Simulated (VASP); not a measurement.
# Ga2As5 (P-3m1) in VASP: further runs

Ga2As5 is run at these levels: PBE; tasks: single point.

Everything below comes from runs of VASP 6.6.1. Logs are shortened: lines on timing, memory, paths and dates and some standing lists are left out, and cuts for length are marked.

### 1 The cell of the first run

The structure is trigonal, space group P-3m1 (No. 164). Conventional cell: a = 3.958 Å, b = 3.958 Å, c = 25.187 Å, α = 90.00°, β = 90.00°, γ = 120.00°. Within 3.2 Å of Ga (site symmetry 3m) lie 4 As at 2.43 to 2.60 Å. Within 3.3 Å of Ga (site symmetry 3m) lie 4 As at 2.46 to 2.59 Å. Within 3.4 Å of As (site symmetry 3m) lie 3 As at 2.61 Å. Within 3.4 Å of As (site symmetry 3m) lie 6 As at 2.61 to 3.20 Å. Within 3.2 Å of As (site symmetry 3m) lie 4 Ga at 2.43 to 2.59 Å. As (site symmetry 3m) has 3 Ga at 2.46 Å within 3.3 Å. As (site symmetry 3m) has 3 As at 2.50 Å and 1 Ga at 2.60 Å within 3.3 Å.

### 2 Single point, PBE

INCAR reads:

```
SYSTEM = Ga2As5
ALGO = Normal
EDIFF = 1E-6
ENCUT = 520
GGA = PE
ISIF = 2
ISMEAR = 0
LASPH = .True.
LCHARG = .False.
LREAL = .False.
LWAVE = .False.
NBANDS = 64
NELM = 100
PREC = Accurate
SIGMA = 0.1
```

KPOINTS reads:

```
k-points
0
Gamma
  12 12 2
  0 0 0
```

POSCAR reads:

```
Ga2As5
1.0
    3.9582646410      0.0000000000      0.0000000000
   -1.9791323205      3.4279577340      0.0000000000
    0.0000000000      0.0000000000     25.1867864158
Ga As
4 10
Direct
    0.6666666667      0.3333333333      0.8763804017
    0.0000000000      0.0000000000      0.7410678736
    0.3333333333      0.6666666667      0.1236195983
    0.0000000000      0.0000000000      0.2589321264
    0.0000000000      0.0000000000      0.5948167365
    0.3333333333      0.6666666667      0.5446042239
    0.0000000000      0.0000000000      0.8437184974
    0.3333333333      0.6666666667      0.7046053681
    0.6666666667      0.3333333333      0.9796888408
    0.0000000000      0.0000000000      0.1562815026
    0.6666666667      0.3333333333      0.2953946319
    0.3333333333      0.6666666667      0.0203111592
    0.0000000000      0.0000000000      0.4051832635
    0.6666666667      0.3333333333      0.4553957761
```

Potentials or basis: VASP PAW PBE potentials, release 64 (Ga_d, As).

On the command line:

```bash
> cat potpaw_PBE.64/Ga_d/POTCAR potpaw_PBE.64/As/POTCAR > POTCAR
> mpirun -np 1 vasp_std > vasp.out
```

OUTCAR:

```text
SYSTEM = Ga2As5
   EDIFF = 1E-6
   ENCUT = 520
   GGA = PE
   ISIF = 2
   ISMEAR = 0
   LASPH = .True.
   LREAL = .False.
   NELM = 100
   PREC = Accurate

 ion  position               nearest neighbor table
   1  0.667  0.333  0.876-   7 2.43   7 2.43   7 2.43   9 2.60
   2  0.000  0.000  0.741-   8 2.46   8 2.46   8 2.46   7 2.59
   3  0.333  0.667  0.124-  10 2.43  10 2.43  10 2.43  12 2.60
   4  0.000  0.000  0.259-  11 2.46  11 2.46  11 2.46  10 2.59
   5  0.000  0.000  0.595-   6 2.61   6 2.61   6 2.61
   6  0.333  0.667  0.545-   5 2.61   5 2.61   5 2.61
   7  0.000  0.000  0.844-   1 2.43   1 2.43   1 2.43   2 2.59
   8  0.333  0.667  0.705-   2 2.46   2 2.46   2 2.46
   9  0.667  0.333  0.980-  12 2.50  12 2.50  12 2.50   1 2.60
  10  0.000  0.000  0.156-   3 2.43   3 2.43   3 2.43   4 2.59
  11  0.667  0.333  0.295-   4 2.46   4 2.46   4 2.46
  12  0.333  0.667  0.020-   9 2.50   9 2.50   9 2.50   3 2.60
  13  0.000  0.000  0.405-  14 2.61  14 2.61  14 2.61
  14  0.667  0.333  0.455-  13 2.61  13 2.61  13 2.61

  LATTYP: Found a hexagonal cell.
 ALAT       =     3.9582646410
 C/A-ratio  =     6.3630880449

  Lattice vectors:

 A1 = (   3.9582646410,   0.0000000000,   0.0000000000)
 A2 = (  -1.9791323205,   3.4279577340,   0.0000000000)
 A3 = (   0.0000000000,   0.0000000000,  25.1867864158)

Analysis of symmetry for initial positions (statically):
=====================================================================
 Subroutine PRICEL returns:
 Original cell was already a primitive cell.

 Routine SETGRP: Setting up the symmetry group for a
 hexagonal supercell.

 Subroutine GETGRP returns: Found 12 space group operations
 (whereof 12 operations were pure point group operations)
 out of a pool of 24 trial point group operations.

The static configuration has the point symmetry D_3d.

Analysis of symmetry for dynamics (positions and initial velocities):
=====================================================================
 Subroutine PRICEL returns:
 Original cell was already a primitive cell.

 Routine SETGRP: Setting up the symmetry group for a
 hexagonal supercell.

 Subroutine GETGRP returns: Found 12 space group operations
 (whereof 12 operations were pure point group operations)
 out of a pool of 24 trial point group operations.

The dynamic configuration has the point symmetry D_3d.

 Subroutine INISYM returns: Found 12 space group operations
 (whereof 12 operations are pure point group operations),
 and found     1 'primitive' translations

----------------------------------------------------------------------------------------

                                     Primitive cell

  volume of cell :     341.7536

  direct lattice vectors                    reciprocal lattice vectors
     3.958264641  0.000000000  0.000000000     0.252635963  0.145859441  0.000000000
    -1.979132320  3.427957734  0.000000000     0.000000000  0.291718883  0.000000000
     0.000000000  0.000000000 25.186786416     0.000000000  0.000000000  0.039703358

  length of vectors
     3.958264641  3.958264641 25.186786416     0.291718883  0.291718883  0.039703358

  position of ions in fractional coordinates (direct lattice)
     0.666666667  0.333333333  0.876380402
     0.000000000  0.000000000  0.741067874
     0.333333333  0.666666667  0.123619598
     0.000000000  0.000000000  0.258932126
     0.000000000  0.000000000  0.594816737
     0.333333333  0.666666667  0.544604224
     0.000000000  0.000000000  0.843718497
     0.333333333  0.666666667  0.704605368
     0.666666667  0.333333333  0.979688841
     0.000000000  0.000000000  0.156281503
     0.666666667  0.333333333  0.295394632
     0.333333333  0.666666667  0.020311159
     0.000000000  0.000000000  0.405183263
     0.666666667  0.333333333  0.455395776

  ion indices of the primitive-cell ions
   primitive index   ion index
                 1           1
                 2           2
                 3           3
                 4           4
                 5           5
                 6           6
                 7           7
                 8           8
                 9           9
                10          10
                11          11
                12          12
                13          13
                14          14

----------------------------------------------------------------------------------------

 KPOINTS: k-points

Automatic generation of k-mesh.
 Grid dimensions read from file:
 generate k-points for:   12   12    2

 Generating k-lattice:

  Cartesian coordinates                     Fractional coordinates (reciprocal lattice)
     0.021052997  0.012154953  0.000000000     0.083333333  0.000000000  0.000000000
     0.000000000  0.024309907  0.000000000     0.000000000  0.083333333  0.000000000
     0.000000000  0.000000000  0.019851679     0.000000000  0.000000000  0.500000000

  Length of vectors
     0.024309907  0.024309907  0.019851679

  Shift w.r.t. Gamma in fractional coordinates (k-lattice)
     0.000000000  0.000000000  0.000000000

 Subroutine IBZKPT returns following result:
 ===========================================

 Found     38 irreducible k-points:

 Following reciprocal coordinates:
            Coordinates               Weight
  0.000000  0.000000  0.000000      1.000000
  0.083333  0.000000  0.000000      6.000000
  0.166667  0.000000  0.000000      6.000000
  0.250000  0.000000  0.000000      6.000000
  0.333333  0.000000  0.000000      6.000000
  0.416667  0.000000  0.000000      6.000000
[... 16 lines left out ...]
  0.250000  0.000000  0.500000      6.000000
  0.333333  0.000000  0.500000      6.000000
 [... further k-points ...]
   k-points           NKPTS =     38   k-points in BZ     NKDIM =     38   number of bands    NBANDS=     64
   number of dos      NEDOS =    301   number of ions     NIONS =     14
   total plane-waves  NPLWV = 172800
   dimension x,y,z NGX =    30 NGY =   30 NGZ =  192
   dimension x,y,z NGXF=    60 NGYF=   60 NGZF=  384
   ions per type =               4  10
   NGX,Y,Z   is equivalent  to a cutoff of  12.60, 12.60, 12.67 a.u.
   NGXF,Y,Z  is equivalent  to a cutoff of  25.20, 25.20, 25.35 a.u.
 SYSTEM =  Ga2As5
   PREC   = accura    normal or accurate (medium, high low for compatibility)
   ISTART =      0    job   : 0-new  1-cont  2-samecut
   ICHARG =      2    charge: 1-file 2-atom 10-const
   ISPIN  =      1    spin polarized calculation?
   LNONCOLLINEAR =      F non collinear calculations
   LSORBIT =      F    spin-orbit coupling
   LASPH  =      T    aspherical Exc in radial PAW
   ENCUT  =  520.0 eV  38.22 Ry    6.18 a.u.   7.36  7.36 46.83*2*pi/ulx,y,z
   NELM   =    100;   NELMIN=  2; NELMDL= -5     # of ELM steps
   EDIFF  = 0.1E-05   stopping-criterion for ELM
   LREAL  =      F    real-space projection
   EDIFFG = 0.1E-04   stopping-criterion for IOM
   NSW    =      0    number of steps for IOM
   IBRION =     -1    ionic relax: 0-MD 1-quasi-New 2-CG
   NFREE  =      0    steps in history (QN), initial steepest desc. (CG)
   ISIF   =      2    stress and relaxation
   ISYM   =      2    0-nonsym 1-usesym 2-fastsym
   POTIM  = 0.5000    time-step for ionic-motion
   TEBEG  =    0.0;   TEEND  =   0.0 temperature during run
   PSTRESS=    0.0 pullay stress
   NELECT =     102.0000    total number of electrons
   NUPDOWN=      -1.0000    fix difference up-down
   EMIN   =  10.00;   EMAX   =-10.00  energy-range for DOS
   EFERMI =   0.00;   METHOD = LEGACY
   ISMEAR =     0;   SIGMA  =   0.10  broadening in eV -4-tet -1-fermi 0-gaus
   EFERMI_NEDOS =   21; number of points for ismear=-14 and -15
   IALGO  =     38    algorithm
   IMIX   =      4    mixing-type and parameters
     AMIX     =   0.40;   BMIX     =  1.00
     AMIX_MAG =   1.60;   BMIX_MAG =  1.00
  volume/ion in A,a.u.               =      24.41       164.73
  Fermi-wavevector in a.u.,A,eV,Ry     =   1.094050  2.067455 16.285434  1.196946
  Thomas-Fermi vector in A             =   2.230347
   LORBIT       =      0    0 simple, 1 ext, 2 COOP (PROOUT), +10 PAW based schemes
   GGA     = PE    functional components
   LHFCALC =     F    Hartree Fock is set to
   AEXX    =    0.0000 exact exchange contribution
   IVDW    =     0    specifies the selected vdW correction
   LEPSILON=     F    determine dielectric tensor
   LRPA    =     F    only Hartree local field effects (RPA)
 non-spin polarized calculation
 Gauss-broadening in eV      SIGMA  =   0.10
  energy-cutoff  :      520.00
  volume of cell :      341.75
 maximum number of plane-waves:      9291
 NGX is ok and might be reduce to    30

 number of electron     102.0000055 magnetization

 Free energy of the ion-electron system (eV)
  ---------------------------------------------------
  ext. energy  EPLUGINS =         0.00000000
  ---------------------------------------------------
  free energy    TOTEN  =       -58.83109606 eV

  energy without entropy =      -58.81544322  energy(sigma->0) =      -58.82326964

 E-fermi :   3.5862     XC(G=0):  -9.3069

 val. band max:        3.5497009335   @ k =   0.2500   0.0000   0.5000
 cond. band min:       3.6120057342   @ k =   0.1667   0.0833   0.5000
 fundamental gap:      0.0623048007
 Fermi energy:         3.5862486436

 k-point     1 :       0.0000    0.0000    0.0000
  band No.  band energies     occupation
      1     -11.6946      2.00000
      2     -11.6548      2.00000
      3     -11.5859      2.00000
      4     -11.5859      2.00000
      5     -11.5858      2.00000
      6     -11.5858      2.00000
[... 1573 lines left out ...]
     62       6.5764      0.00000
     63       6.9702      0.00000

 [... further k-points ...]

 [bands above 63 left out]

------------------------ aborting loop because EDIFF is reached ----------------------------------------

  FORCE on cell =-STRESS in cart. coord.  units (eV):
  Direction    XX          YY          ZZ          XY          YZ          ZX
  --------------------------------------------------------------------------------------
  -------------------------------------------------------------------------------------
  Total        0.4043759      0.4043759      0.2465302      0.0000000      0.0000000     -0.0000000
  in kB        1.8957576      1.8957576      1.1557602      0.0000000      0.0000000     -0.0000000
  external PRESSURE =       1.6490918 kB  Pullay stress =       0.0000000 kB

 VOLUME and BASIS-vectors are now :
 -----------------------------------------------------------------------------
  energy-cutoff  :      520.00
  volume of cell :      341.75
      direct lattice vectors                 reciprocal lattice vectors
     3.958264641  0.000000000  0.000000000     0.252635963  0.145859441  0.000000000
    -1.979132320  3.427957734  0.000000000     0.000000000  0.291718883  0.000000000
     0.000000000  0.000000000 25.186786416     0.000000000  0.000000000  0.039703358

 POSITION                                       TOTAL-FORCE (eV/Angst)
 -----------------------------------------------------------------------------------
      1.97913      1.14265     22.07321         0.000000      0.000000      0.004780
      0.00000      0.00000     18.66512        -0.000000      0.000000      0.007125
     -0.00000      2.28531      3.11358        -0.000000      0.000000     -0.004780
      0.00000      0.00000      6.52167         0.000000      0.000000     -0.007125
      0.00000      0.00000     14.98152        -0.000000     -0.000000      0.026651
     -0.00000      2.28531     13.71683         0.000000     -0.000000     -0.033618
      0.00000      0.00000     21.25056         0.000000     -0.000000     -0.004513
     -0.00000      2.28531     17.74674        -0.000000      0.000000     -0.017899
      1.97913      1.14265     24.67521         0.000000      0.000000     -0.028824
      0.00000      0.00000      3.93623         0.000000      0.000000      0.004513
      1.97913      1.14265      7.44004         0.000000     -0.000000      0.017899
     -0.00000      2.28531      0.51157        -0.000000     -0.000000      0.028824
      0.00000      0.00000     10.20526         0.000000      0.000000     -0.026651
      1.97913      1.14265     11.46996        -0.000000      0.000000      0.033618
 -----------------------------------------------------------------------------------
    total drift:                               -0.000000      0.000000      0.000000

  FREE ENERGIE OF THE ION-ELECTRON SYSTEM (eV)
  ---------------------------------------------------
  free  energy   TOTEN  =       -58.8310960568 eV

  energy  without entropy=      -58.8154432193  energy(sigma->0) =      -58.82326964
```

It took 21 min on 1 thread of AMD EPYC (Zen 3), shared host; peak memory 0.82 GiB.

Results:

| Item | Value |
| --- | --- |
| Free energy | -58.8311 eV |
| Pressure | 0.2 GPa |
| Largest force | 0.034 eV/Å |
| Band gap on the k mesh | zero (bands 51 and 52 overlap by 0.61 eV) |

Forces in eV/Å, atoms in the order of the input:
```
Ga   0.000  0.000  0.005
Ga   0.000  0.000  0.007
Ga   0.000  0.000 -0.005
Ga   0.000  0.000 -0.007
As   0.000  0.000  0.027
As   0.000  0.000 -0.034
As   0.000  0.000 -0.005
As   0.000  0.000 -0.018
As   0.000  0.000 -0.029
As   0.000  0.000  0.005
As   0.000  0.000  0.018
As   0.000  0.000  0.029
As   0.000  0.000 -0.027
As   0.000  0.000  0.034
```

Levels at points of the mesh, in eV from the Fermi level:
| k point | band 47 | band 48 | band 49 | band 50 | band 51 | band 52 | band 53 | band 54 | band 55 | band 56 |
| --- | --- | --- | --- | --- | --- | --- | --- | --- | --- | --- |
| (0.00, 0.00, 0.00) | -0.78 | 0.17 | 0.26 | 0.26 | 0.26 | 0.26 | 0.59 | 1.13 | 1.13 | 1.21 |
| (0.50, 0.00, 0.00) | -1.30 | -1.17 | -1.15 | -1.13 | -0.62 | -0.32 | 0.41 | 0.84 | 1.30 | 1.82 |
| (0.00, 0.00, 0.50) | -0.80 | 0.16 | 0.25 | 0.25 | 0.27 | 0.27 | 0.59 | 1.12 | 1.12 | 1.22 |
| (0.50, 0.00, 0.50) | -1.29 | -1.16 | -1.12 | -1.09 | -0.69 | -0.29 | 0.48 | 0.70 | 1.37 | 1.77 |

Caveat: semilocal functionals underestimate gaps, and a narrow one can read as zero.

### 3 Single point, PBE

This run uses another cell than the first one, of 24.99 Å³/atom.

INCAR reads:

```
ALGO     = Normal         # electronic algorithm
EDIFF    = 1E-6           # SCF threshold, eV
ENCUT    = 500            # plane-wave cutoff, eV
GGA      = PE             # functional
GGA_COMPAT= False        
ISIF     = 2              # what is computed and relaxed
ISMEAR   = 0              # smearing method
LASPH    = True           # aspherical terms in the spheres
LCHARG   = False          # write CHGCAR
LREAL    = False          # projectors in reciprocal space
LWAVE    = False          # write WAVECAR
NBANDS   = 64             # bands
NELM     = 120            # most SCF steps
PREC     = Accurate       # precision mode
SIGMA    = 0.1            # smearing width, eV
```

KPOINTS reads:

```
k-points
0
Gamma
  6 6 1
```

POSCAR reads:

```
Ga2As5
1.0
    3.9782211051      0.0000000000      0.0000000000
   -1.9891105526      3.4452405389      0.0000000000
    0.0000000000      0.0000000000     25.5283786945
Ga As
4 10
Direct
    0.3333333333      0.6666666667      0.1246427896
    0.6666666667      0.3333333333      0.8753572104
    0.3333333333      0.6666666667      0.2944219376
    0.6666666667      0.3333333333      0.7055780624
    0.0000000000      0.0000000000      0.1551344818
    0.3333333333      0.6666666667      0.0222954932
    0.0000000000      0.0000000000      0.8448655182
    0.6666666667      0.3333333333      0.9777045068
    0.6666666667      0.3333333333      0.2626972979
    0.3333333333      0.6666666667      0.3978428706
    0.6666666667      0.3333333333      0.4453568206
    0.3333333333      0.6666666667      0.7373027021
    0.6666666667      0.3333333333      0.6021571294
    0.3333333333      0.6666666667      0.5546431794
```

Potentials or basis: VASP PAW PBE potentials, release 64 (Ga_d, As).

On the command line:

```bash
> cat potpaw_PBE.64/Ga_d/POTCAR potpaw_PBE.64/As/POTCAR > POTCAR
> mpirun -np 1 vasp_std > vasp.out
```

OUTCAR:

```text
EDIFF = 1E-6
   ENCUT = 500
   GGA = PE
   ISIF = 2
   ISMEAR = 0
   LASPH = True
   LREAL = False
   NELM = 120
   PREC = Accurate

 ion  position               nearest neighbor table
   1  0.333  0.667  0.125-   5 2.43   5 2.43   5 2.43   6 2.61
   2  0.667  0.333  0.875-   7 2.43   7 2.43   7 2.43   8 2.61
   3  0.333  0.667  0.294-   9 2.44   9 2.44   9 2.44  10 2.64
[... 684 lines left out ...]
 -----------------------------------------------------------------------------
  energy-cutoff  :      500.00
  volume of cell :      349.89
      direct lattice vectors                 reciprocal lattice vectors
     3.978221105  0.000000000  0.000000000     0.251368633  0.145127748  0.000000000
    -1.989110553  3.445240539  0.000000000     0.000000000  0.290255496  0.000000000
     0.000000000  0.000000000 25.528378694     0.000000000  0.000000000  0.039172092

 POSITION                                       TOTAL-FORCE (eV/Angst)
 -----------------------------------------------------------------------------------
     -0.00000      2.29683      3.18193        -0.000000      0.000000      0.015455
      1.98911      1.14841     22.34645        -0.000000      0.000000     -0.015455
     -0.00000      2.29683      7.51611        -0.000000      0.000000     -0.017786
      1.98911      1.14841     18.01226         0.000000      0.000000      0.017786
      0.00000      0.00000      3.96033        -0.000000     -0.000000     -0.030610
     -0.00000      2.29683      0.56917         0.000000      0.000000      0.153857
      0.00000      0.00000     21.56805         0.000000      0.000000      0.030610
      1.98911      1.14841     24.95921        -0.000000     -0.000000     -0.153857
      1.98911      1.14841      6.70624        -0.000000      0.000000      0.023730
     -0.00000      2.29683     10.15628        -0.000000      0.000000     -0.150814
      1.98911      1.14841     11.36924        -0.000000      0.000000      0.109632
     -0.00000      2.29683     18.82214         0.000000     -0.000000     -0.023730
      1.98911      1.14841     15.37210        -0.000000     -0.000000      0.150814
     -0.00000      2.29683     14.15914         0.000000     -0.000000     -0.109632
 -----------------------------------------------------------------------------------
    total drift:                               -0.000000      0.000000      0.000000

  FREE ENERGIE OF THE ION-ELECTRON SYSTEM (eV)
  ---------------------------------------------------
  free  energy   TOTEN  =       -58.0955868521 eV

  energy  without entropy=      -58.0749050844  energy(sigma->0) =      -58.08524597
```

It took 4.6 min on 1 thread of Intel Xeon 8481C, shared host; peak memory 0.45 GiB.

What came out:

- Free energy: -58.0956 eV
- Pressure: 0.0 GPa
- Largest force: 0.154 eV/Å
- Band gap on the k mesh: zero (bands 51 and 52 overlap by 0.26 eV)

Forces on the atoms (eV/Å):
```
Ga   0.000  0.000  0.015
Ga   0.000  0.000 -0.015
Ga   0.000  0.000 -0.018
Ga   0.000  0.000  0.018
As   0.000  0.000 -0.031
As   0.000  0.000  0.154
As   0.000  0.000  0.031
As   0.000  0.000 -0.154
As   0.000  0.000  0.024
As   0.000  0.000 -0.151
As   0.000  0.000  0.110
As   0.000  0.000 -0.024
As   0.000  0.000  0.151
As   0.000  0.000 -0.110
```

Stress tensor (GPa, compression positive):
```
-0.16  0.00  0.00
 0.00 -0.16  0.00
 0.00  0.00  0.20
```

Caveat: semilocal functionals underestimate gaps, and a narrow one can read as zero.

The gap in the log of VASP goes by the Fermi energy; the results here count the filled bands.